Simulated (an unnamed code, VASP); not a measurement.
## Two plane-wave programs on LuGe3O

```xyz
5
Lattice="4.3975 0.0000 0.0000 0.0000 4.3975 0.0000 0.0000 0.0000 4.3975" Properties=species:S:1:pos:R:3 pbc="T T T"
Lu    0.0000    0.0000    0.0000
Ge    0.0000    2.1988    2.1988
Ge    2.1988    0.0000    2.1988
Ge    2.1988    2.1988    0.0000
O     2.1988    2.1988    2.1988
```

Change from the starting cell: species swapped into the ScRh3C type (Pm-3m, No. 221).

Alike in both runs: task relaxation of cell and atoms; functional PBE; k mesh 8 × 8 × 8; occupations gaussian, width 0.1 eV; no spin polarisation.

|  | VASP | unnamed code |
| --- | --- | --- |
| version | VASP 6.6.1 | unnamed code |
| potentials or method | VASP PAW PBE potentials, release 64 (Lu, Ge_d, O) | scalar-relativistic, plane waves, PAW |
| plane-wave cutoff (eV) | 600 | 420 |
| valence electrons in the cell | 73 | 73 |

VASP gave:

```
gap on the k mesh at the Fermi level, each at its own relaxed structure (eV)  : none
relaxed volume (Å³/atom)                                                      : 17.60
relaxed length of the cell vector where the two differ most in proportion (Å) : 4.448
```

Question: Estimate the unnamed code's values.

Answer: gap on the k mesh at the Fermi level, each at its own relaxed structure (eV): none; relaxed volume (Å³/atom): 17.55; relaxed length of the cell vector where the two differ most in proportion (Å): 4.444.

A gap of «none» marks a metal or a gap that the smearing closes.

Neither program's run includes spin-orbit coupling.

Run times:

- unnamed code: 45 s of wall time on 1 thread of an Arm Neoverse V1, started by `dft run input.yaml --threads 1 --pin off --max-ram 2560MiB --backend cpu --events-out ev --progress --plain --runs-dir out`.

Each run was timed once on a host shared with other jobs, which can slow it. The unnamed code's time covers its whole relaxation, of 4 steps. The unnamed code was a development build. These times show the scale of the cost.
